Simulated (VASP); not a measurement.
# CdBrCl in VASP: a series of runs

CdBrCl is run at these levels: PBE+D3(BJ); tasks: single point.

Everything below comes from runs of VASP 6.6.1. Logs are shortened: lines on timing, memory, paths and dates and some standing lists are left out, and cuts for length are marked.

### Step 1. The cell of the first run

The cell holds a slab with vacuum, 3 atoms: a = 3.297 Å, b = 3.297 Å, c = 32.000 Å, α = 90.00°, β = 90.00°, γ = 120.00°.

### Step 2. Single point, PBE+D3(BJ)

INCAR

```
SYSTEM = CdBrCl
PREC     = Accurate       ! precision mode
ENCUT    = 400            ! plane-wave cutoff, eV
EDIFF    = 1E-6           ! SCF threshold, eV
ISMEAR   = 0              ! smearing method
SIGMA    = 0.1            ! smearing width, eV
LREAL    = .FALSE.        ! projectors in reciprocal space
LASPH    = .TRUE.         ! aspherical terms in the spheres
NELM     = 120            ! most SCF steps
ALGO     = Normal         ! electronic algorithm
ISIF     = 2              ! what is computed and relaxed
LWAVE    = .FALSE.        ! write WAVECAR
LCHARG   = .FALSE.        ! write CHGCAR
LDIPOL   = .TRUE.       
IDIPOL   = 3            
DIPOL    = 0.5 0.5 0.500
GGA      = PE             ! functional
IVDW     = 12             ! dispersion correction
NBANDS   = 20             ! bands
GGA_COMPAT= .FALSE.      
NELMDL   = -8
```

KPOINTS

```
Automatic mesh
0
G
  9 9 1
  0 0 0
```

POSCAR

```
CdBrCl
1.0
    3.2969446400      0.0000000000      0.0000000000
   -1.6484723200      2.8552378131      0.0000000000
    0.0000000000      0.0000000000     32.0000000000
Cd Cl Br
1 1 1
Direct
    0.0000000000      0.0000000000      0.5000000000
    0.3333333333      0.6666666667      0.5483631793
    0.3333333333      0.6666666667      0.4516368207
```

Potentials or basis: VASP PAW PBE potentials, release 64 (Cd, Cl, Br).

Started as:

```
> cat potpaw_PBE.64/Cd/POTCAR potpaw_PBE.64/Cl/POTCAR potpaw_PBE.64/Br/POTCAR > POTCAR
> mpirun -np 1 vasp_std > vasp.out
```

OUTCAR:

```text
SYSTEM = CdBrCl
   PREC = Accurate
   ENCUT = 400
   EDIFF = 1E-6
   ISMEAR = 0
   LREAL = .FALSE.
   LASPH = .TRUE.
   NELM = 120
   ISIF = 2
   GGA = PE
   IVDW = 12
   NELMDL = -8
 IVDW          = 12

 ion  position               nearest neighbor table
   1  0.000  0.000  0.500-   2 2.45   3 2.45   2 2.45   3 2.45   2 2.45   3 2.45
   2  0.333  0.667  0.548-   1 2.45   1 2.45   1 2.45
   3  0.333  0.667  0.452-   1 2.45   1 2.45   1 2.45

  LATTYP: Found a hexagonal cell.
 ALAT       =     3.2969446400
 C/A-ratio  =     9.7059561182

  Lattice vectors:

 A1 = (   3.2969446400,   0.0000000000,   0.0000000000)
 A2 = (  -1.6484723200,   2.8552378131,   0.0000000000)
 A3 = (   0.0000000000,   0.0000000000,  32.0000000000)

Analysis of symmetry for initial positions (statically):
=====================================================================
 Subroutine PRICEL returns:
 Original cell was already a primitive cell.

 Routine SETGRP: Setting up the symmetry group for a
 hexagonal supercell.

 Subroutine GETGRP returns: Found  6 space group operations
 (whereof  6 operations were pure point group operations)
 out of a pool of 24 trial point group operations.

The static configuration has the point symmetry C_3v.

Analysis of symmetry for dynamics (positions and initial velocities):
=====================================================================
 Subroutine PRICEL returns:
 Original cell was already a primitive cell.

 Routine SETGRP: Setting up the symmetry group for a
 hexagonal supercell.

 Subroutine GETGRP returns: Found  6 space group operations
 (whereof  6 operations were pure point group operations)
 out of a pool of 24 trial point group operations.

The dynamic configuration has the point symmetry C_3v.

 Subroutine INISYM returns: Found  6 space group operations
 (whereof  6 operations are pure point group operations),
 and found     1 'primitive' translations

----------------------------------------------------------------------------------------

                                     Primitive cell

  volume of cell :     301.2340

  direct lattice vectors                    reciprocal lattice vectors
     3.296944640  0.000000000  0.000000000     0.303311129  0.175116762  0.000000000
    -1.648472320  2.855237813  0.000000000     0.000000000  0.350233524  0.000000000
     0.000000000  0.000000000 32.000000000     0.000000000  0.000000000  0.031250000

  length of vectors
     3.296944640  3.296944640 32.000000000     0.350233524  0.350233524  0.031250000

  position of ions in fractional coordinates (direct lattice)
     0.000000000  0.000000000  0.500000000
     0.333333333  0.666666667  0.548363179
     0.333333333  0.666666667  0.451636821

  ion indices of the primitive-cell ions
   primitive index   ion index
                 1           1
                 2           2
                 3           3

----------------------------------------------------------------------------------------

 KPOINTS: Automatic mesh

Automatic generation of k-mesh.
 Grid dimensions read from file:
 generate k-points for:    9    9    1

 Generating k-lattice:

  Cartesian coordinates                     Fractional coordinates (reciprocal lattice)
     0.033701237  0.019457418  0.000000000     0.111111111 -0.000000000  0.000000000
     0.000000000  0.038914836  0.000000000     0.000000000  0.111111111  0.000000000
     0.000000000  0.000000000  0.031250000     0.000000000  0.000000000  1.000000000

  Length of vectors
     0.038914836  0.038914836  0.031250000

  Shift w.r.t. Gamma in fractional coordinates (k-lattice)
     0.000000000  0.000000000  0.000000000

 Subroutine IBZKPT returns following result:
 ===========================================

 Found     12 irreducible k-points:

 Following reciprocal coordinates:
            Coordinates               Weight
  0.000000  0.000000  0.000000      1.000000
  0.111111 -0.000000  0.000000      6.000000
  0.222222 -0.000000  0.000000      6.000000
  0.333333 -0.000000  0.000000      6.000000
  0.444444 -0.000000  0.000000      6.000000
  0.111111  0.111111  0.000000      6.000000
  0.222222  0.111111  0.000000     12.000000
  0.333333  0.111111  0.000000     12.000000
  0.444444  0.111111  0.000000      6.000000
  0.222222  0.222222  0.000000      6.000000
  0.333333  0.222222  0.000000     12.000000
  0.333333  0.333333  0.000000      2.000000
   k-points           NKPTS =     12   k-points in BZ     NKDIM =     12   number of bands    NBANDS=     20
   number of dos      NEDOS =    301   number of ions     NIONS =      3
   total plane-waves  NPLWV = 120960
   dimension x,y,z NGX =    24 NGY =   24 NGZ =  210
   dimension x,y,z NGXF=    48 NGYF=   48 NGZF=  420
   ions per type =               1   1   1
   NGX,Y,Z   is equivalent  to a cutoff of  12.10, 12.10, 10.91 a.u.
   NGXF,Y,Z  is equivalent  to a cutoff of  24.20, 24.20, 21.82 a.u.
 SYSTEM =  CdBrCl
   PREC   = accura    normal or accurate (medium, high low for compatibility)
   ISTART =      0    job   : 0-new  1-cont  2-samecut
   ICHARG =      2    charge: 1-file 2-atom 10-const
   ISPIN  =      1    spin polarized calculation?
   LNONCOLLINEAR =      F non collinear calculations
   LSORBIT =      F    spin-orbit coupling
   LASPH  =      T    aspherical Exc in radial PAW
   ENCUT  =  400.0 eV  29.40 Ry    5.42 a.u.   5.38  5.38 52.18*2*pi/ulx,y,z
   NELM   =    120;   NELMIN=  2; NELMDL= -8     # of ELM steps
   EDIFF  = 0.1E-05   stopping-criterion for ELM
   LREAL  =      F    real-space projection
[... 7 lines left out ...]
   TEBEG  =    0.0;   TEEND  =   0.0 temperature during run
   PSTRESS=    0.0 pullay stress
   NELECT =      26.0000    total number of electrons
   NUPDOWN=      -1.0000    fix difference up-down
   EMIN   =  10.00;   EMAX   =-10.00  energy-range for DOS
   EFERMI =   0.00;   METHOD = LEGACY
   ISMEAR =     0;   SIGMA  =   0.10  broadening in eV -4-tet -1-fermi 0-gaus
   EFERMI_NEDOS =   21; number of points for ismear=-14 and -15
   IALGO  =     38    algorithm
   IMIX   =      4    mixing-type and parameters
     AMIX     =   0.40;   BMIX     =  1.00
     AMIX_MAG =   1.60;   BMIX_MAG =  1.00
  volume/ion in A,a.u.               =     100.41       677.61
  Fermi-wavevector in a.u.,A,eV,Ry     =   0.723488  1.367194  7.121763  0.523435
  Thomas-Fermi vector in A             =   1.813717
   LORBIT       =      0    0 simple, 1 ext, 2 COOP (PROOUT), +10 PAW based schemes
   GGA     = PE    functional components
   LHFCALC =     F    Hartree Fock is set to
   AEXX    =    0.0000 exact exchange contribution
   IVDW    =    12    specifies the selected vdW correction
   LEPSILON=     F    determine dielectric tensor
   LRPA    =     F    only Hartree local field effects (RPA)
 non-spin polarized calculation
 Gauss-broadening in eV      SIGMA  =   0.10
  energy-cutoff  :      400.00
  volume of cell :      301.23
 maximum number of plane-waves:      5565
 NGX is ok and might be reduce to    24
   NGX = 11   NGY = 11   NGZ =105

 number of electron      26.0000000 magnetization

 dipolmoment           0.000000      0.000000      0.037899 electrons x Angstroem

 Free energy of the ion-electron system (eV)
  ---------------------------------------------------
  ext. energy  EPLUGINS =         0.00000000
  ---------------------------------------------------
  free energy    TOTEN  =        -4.41849049 eV

  energy without entropy =       -4.41849049  energy(sigma->0) =       -4.41849049

 E-fermi :  -3.9313     XC(G=0):  -2.3213

 val. band max:       -4.3998258338   @ k =   0.0000   0.0000   0.0000
 cond. band min:      -0.8769714530   @ k =   0.0000   0.0000   0.0000
 fundamental gap:      3.5228543807
 Fermi energy:        -3.9312768729

 k-point     1 :       0.0000    0.0000    0.0000
  band No.  band energies     occupation
      1     -20.8010      2.00000
      2     -19.6968      2.00000
      3     -13.0806      2.00000
      4     -12.8581      2.00000
      5     -12.8581      2.00000
      6     -12.4238      2.00000
[... 12 lines left out ...]
     19       2.6003      0.00000
     20       2.8531      0.00000

 k-point     2 :       0.1111   -0.0000    0.0000
  band No.  band energies     occupation
      1     -20.6799      2.00000
      2     -19.6309      2.00000
      3     -13.0544      2.00000
      4     -12.8230      2.00000
      5     -12.7743      2.00000
      6     -12.4612      2.00000
[... 12 lines left out ...]
     19       2.8197      0.00000
     20       3.2886      0.00000

 k-point     3 :       0.2222   -0.0000    0.0000
  band No.  band energies     occupation
      1     -20.3531      2.00000
      2     -19.4570      2.00000
      3     -13.1100      2.00000
      4     -12.6021      2.00000
      5     -12.5919      2.00000
      6     -12.5126      2.00000
[... 12 lines left out ...]
     19       3.1507      0.00000
     20       3.4776      0.00000

 k-point     4 :       0.3333   -0.0000    0.0000
  band No.  band energies     occupation
      1     -19.9385      2.00000
      2     -19.2451      2.00000
      3     -13.1420      2.00000
      4     -12.6732      2.00000
      5     -12.4720      2.00000
      6     -12.3200      2.00000
[... 153 lines left out ...]
 k-point    11 :       0.3333    0.2222    0.0000
  band No.  band energies     occupation
      1     -19.5132      2.00000
      2     -19.0242      2.00000
      3     -13.1497      2.00000
      4     -12.7302      2.00000
      5     -12.4022      2.00000
      6     -12.1465      2.00000
[... 12 lines left out ...]
     19       5.6035      0.00000
     20       5.9134      0.00000

 k-point    12 :       0.3333    0.3333    0.0000
  band No.  band energies     occupation
      1     -19.4330      2.00000
      2     -18.9798      2.00000
      3     -13.2580      2.00000
      4     -12.4177      2.00000
      5     -12.3875      2.00000
      6     -12.3549      2.00000
[... 12 lines left out ...]
     19       6.1816      0.00000
     20       6.3619      0.00000

------------------------ aborting loop because EDIFF is reached ----------------------------------------

 vacuum level on the upper side and lower side of the slab       (xc-potential included)         0.350        -0.365

 Edisp (eV)   -0.81803

 E8    (eV) :    -0.3491

  FORCE on cell =-STRESS in cart. coord.  units (eV):
  Direction    XX          YY          ZZ          XY          YZ          ZX
  --------------------------------------------------------------------------------------
  -------------------------------------------------------------------------------------
  Total      13.53176    13.53176    12.48670    -0.00000     0.00000    -0.00000
  in kB      71.97158    71.97158    66.41319    -0.00000     0.00000    -0.00000
  external pressure =       70.12 kB  Pullay stress =        0.00 kB

 VOLUME and BASIS-vectors are now :
 -----------------------------------------------------------------------------
  energy-cutoff  :      400.00
  volume of cell :      301.23
      direct lattice vectors                 reciprocal lattice vectors
     3.296944640  0.000000000  0.000000000     0.303311129  0.175116762  0.000000000
    -1.648472320  2.855237813  0.000000000     0.000000000  0.350233524  0.000000000
     0.000000000  0.000000000 32.000000000     0.000000000  0.000000000  0.031250000

 POSITION                                       TOTAL-FORCE (eV/Angst)
 -----------------------------------------------------------------------------------
      0.00000      0.00000     16.00000        -0.000000     -0.000000      2.051887
     -0.00000      1.90349     17.54762        -0.000000      0.000000      3.064793
     -0.00000      1.90349     14.45238         0.000000      0.000000     -5.116680
 -----------------------------------------------------------------------------------
    total drift:                                0.000000     -0.000000      0.000186

  FREE ENERGIE OF THE ION-ELECTRON SYSTEM (eV)
  ---------------------------------------------------
  free  energy   TOTEN  =        -5.2365210501 eV

  energy  without entropy=       -5.2365210501  energy(sigma->0) =       -5.23652105

 vacuum level on the upper side and lower side of the slab         2.233         1.507
```

It used 82 s of CPU time on 1 thread of Intel(R) Xeon(R) Processor (Emerald Rapids), with other jobs on the host.

Results:

* Free energy: -5.2365 eV
* Largest force: 5.117 eV/Å
* Band gap on the k mesh: 3.52 eV
* Dispersion energy per atom: -0.273 eV

Forces on the atoms (eV/Å):
```
Cd   0.000  0.000  2.052
Cl   0.000  0.000  3.065
Br   0.000  0.000 -5.117
```

### Step 3. Single point, PBE+D3(BJ)

INCAR

```
ALGO = Normal
DIPOL = 0.5 0.5 0.500
EDIFF = 1E-6
ENCUT = 400
GGA = PE
GGA_COMPAT = False
IDIPOL = 3
ISIF = 2
ISMEAR = 0
IVDW = 12
LASPH = True
LCHARG = True
LDIPOL = True
LELF = True
LREAL = False
LVACPOTAV = True
LVHAR = True
LWAVE = False
NBANDS = 20
NELM = 120
NELMDL = -8
PREC = Accurate
SIGMA = 0.1
```

KPOINTS

```
k-points
0
Gamma
  6 6 1
```

POSCAR is that of step 2.

Potentials or basis: VASP PAW PBE potentials, release 64 (Cd, Cl, Br).

Started as:

```
> cat potpaw_PBE.64/Cd/POTCAR potpaw_PBE.64/Cl/POTCAR potpaw_PBE.64/Br/POTCAR > POTCAR
> mpirun -np 1 vasp_std > vasp.out
```

Wall time 2.1 min (1 thread of Intel Xeon (Emerald Rapids), shared host); peak memory 0.34 GiB.

The run converged. Its results:

```yaml
Free_energy: -5.2332 eV
Largest_force: 5.116 eV/Å
Band_gap_on_the_k_mesh: 3.52 eV
Dispersion_energy_per_atom: -0.273 eV
```

Forces in eV/Å, atoms in the order of the input:
```
Cd   0.000  0.000  2.051
Cl   0.000  0.000  3.065
Br   0.000  0.000 -5.116
```

Levels at points of the mesh, in eV from the valence-band top:
```csv
k point,band 9,band 10,band 11,band 12,band 13,band 14,band 15,band 16,band 17,band 18
"(0.00, 0.00, 0.00)",-2.64,-0.88,-0.88,0.00,0.00,3.52,5.55,6.08,6.23,6.63
"(0.50, 0.00, 0.00)",-4.48,-3.80,-2.32,-0.88,-0.60,3.62,5.46,7.14,8.45,9.32
```

### Step 4. Single point, PBE+D3(BJ)

This run uses another cell than the first one.

INCAR

```
SYSTEM = CdBrCl
ALGO = Normal ; DIPOL = 0.5 0.5 0.500
EDIFF = 1E-6 ; ENCUT = 400
GGA = PE ; GGA_COMPAT = .False.
IDIPOL = 3 ; ISIF = 2
ISMEAR = 0 ; IVDW = 12
LASPH = .True. ; LCHARG = .True.
LDIPOL = .True. ; LELF = .True.
LREAL = .False. ; LVACPOTAV = .True.
LVHAR = .True. ; LWAVE = .False.
NBANDS = 20 ; NELM = 120
NELMDL = -8 ; PREC = Accurate
SIGMA = 0.1
```

KPOINTS

```
k-points
0
Gamma
  9 9 1
  0 0 0
```

POSCAR

```
CdBrCl
1.0
    3.7795901290      0.0000000000      0.0000000000
   -1.8897950645      3.2732210676      0.0000000000
    0.0000000000      0.0000000000     32.0000000000
Cd Cl Br
1 1 1
Direct
    0.0000000000      0.0000000000      0.5019277553
    0.3333333333      0.6666666667      0.5516272125
    0.3333333333      0.6666666667      0.4464450322
```

Potentials or basis: VASP PAW PBE potentials, release 64 (Cd, Cl, Br).

Started as:

```
> cat potpaw_PBE.64/Cd/POTCAR potpaw_PBE.64/Cl/POTCAR potpaw_PBE.64/Br/POTCAR > POTCAR
> mpirun -np 1 vasp_std > vasp.out
```

OUTCAR:

```text
SYSTEM = CdBrCl
   EDIFF = 1E-6
   ENCUT = 400
   GGA = PE
   ISIF = 2
   ISMEAR = 0
   IVDW = 12
   LASPH = .True.
   LREAL = .False.
   NELM = 120
   NELMDL = -8
   PREC = Accurate
 IVDW          = 12

 ion  position               nearest neighbor table
   1  0.000  0.000  0.502-   2 2.70   2 2.70   2 2.70   3 2.81   3 2.81   3 2.81
   2  0.333  0.667  0.552-   1 2.70   1 2.70   1 2.70
   3  0.333  0.667  0.446-   1 2.81   1 2.81   1 2.81

  LATTYP: Found a hexagonal cell.
 ALAT       =     3.7795901290
 C/A-ratio  =     8.4665265036

[... 465 lines left out ...]
  FORCE on cell =-STRESS in cart. coord.  units (eV):
  Direction    XX          YY          ZZ          XY          YZ          ZX
  --------------------------------------------------------------------------------------
  -------------------------------------------------------------------------------------
  Total      -0.04608    -0.04608    -0.03848    -0.00000     0.00000    -0.00000
  in kB      -0.18648    -0.18648    -0.15573    -0.00000     0.00000    -0.00000
  external pressure =       -0.18 kB  Pullay stress =        0.00 kB

 VOLUME and BASIS-vectors are now :
 -----------------------------------------------------------------------------
  energy-cutoff  :      400.00
  volume of cell :      395.89
      direct lattice vectors                 reciprocal lattice vectors
     3.779590129  0.000000000  0.000000000     0.264578953  0.152754730  0.000000000
    -1.889795064  3.273221068  0.000000000     0.000000000  0.305509460  0.000000000
     0.000000000  0.000000000 32.000000000     0.000000000  0.000000000  0.031250000

 POSITION                                       TOTAL-FORCE (eV/Angst)
 -----------------------------------------------------------------------------------
      0.00000      0.00000     16.06169         0.000000     -0.000000      0.000623
     -0.00000      2.18215     17.65207         0.000000      0.000000      0.036860
     -0.00000      2.18215     14.28624        -0.000000     -0.000000     -0.037482
 -----------------------------------------------------------------------------------
    total drift:                                0.000000     -0.000000      0.000295

  FREE ENERGIE OF THE ION-ELECTRON SYSTEM (eV)
  ---------------------------------------------------
  free  energy   TOTEN  =        -7.3670926486 eV

  energy  without entropy=       -7.3670926486  energy(sigma->0) =       -7.36709265

 vacuum level on the upper side and lower side of the slab         1.622         1.368
```

OSZICAR:

```text
N       E                     dE             d eps       ncg     rms          rms(c)
DAV:   1     0.219378767414E+03    0.21938E+03   -0.75510E+03   480   0.752E+02
DAV:   2     0.214411675572E+02   -0.19794E+03   -0.18884E+03   676   0.192E+02
DAV:   3    -0.685093325082E+01   -0.28292E+02   -0.28191E+02   572   0.870E+01
[... 17 lines left out ...]
DAV:  21    -0.677230341006E+01   -0.25442E-04   -0.92195E-07   508   0.333E-03    0.148E-03
DAV:  22    -0.677231093257E+01   -0.75225E-05   -0.10672E-07   544   0.137E-03    0.728E-04
DAV:  23    -0.677231715312E+01   -0.62206E-05   -0.13967E-07   508   0.119E-03    0.485E-04
DAV:  24    -0.677231844744E+01   -0.12943E-05   -0.15141E-08   536   0.539E-04    0.192E-04
DAV:  25    -0.677231882646E+01   -0.37902E-06   -0.32587E-09   504   0.319E-04
   1 F= -.73670926E+01 E0= -.73670926E+01  d E =-.222186E-11
```

stdout:

```text
POSCAR found type information on POSCAR CdClBr
 POSCAR found :  3 types and       3 ions
 scaLAPACK will be used
 LDA part: xc-table for (Slater+PW92), standard interpolation
 POSCAR, INCAR and KPOINTS ok, starting setup
 FFT: planning ... GRIDC
 FFT: planning ... GRID_SOFT
 FFT: planning ... GRID
 WAVECAR not read
 entering main loop
```

Wall time 3.3 min (1 thread of Intel Xeon 8481C, shared host); peak memory 0.43 GiB.

Results:

```
Free energy                            : -7.3671 eV
Largest force                          : 0.037 eV/Å
Band gap on the k mesh                 : 2.53 eV
Dispersion energy per atom             : -0.198 eV
Ionisation potential of the upper face : 7.29 eV
```

Forces in eV/Å, atoms in the order of the input:
```
Cd   0.000  0.000  0.001
Cl   0.000  0.000  0.037
Br   0.000  0.000 -0.037
```

### Step 5. Summary

```tsv
cell	k mesh	gap on the mesh (eV)	largest force (eV/Å)
a = 3.297, b = 3.297, c = 32.000 Å, angles 90.0, 90.0, 120.0°, 3 atoms, atomic positions A	9 × 9 × 1	3.52	5.12
a = 3.297, b = 3.297, c = 32.000 Å, angles 90.0, 90.0, 120.0°, 3 atoms, atomic positions A	6 × 6 × 1	3.52	5.12
a = 3.780, b = 3.780, c = 32.000 Å, angles 90.0, 90.0, 120.0°, 3 atoms, atomic positions B	9 × 9 × 1	2.53	0.04
```

Alike in all rows: task single point; level PBE+D3(BJ); potentials or basis VASP PAW PBE potentials, release 64 (Cd, Cl, Br); no spin polarisation; cutoff (eV) 400; smearing gaussian 0.1 eV.

Absolute energies hang on the potentials; compare differences alone.
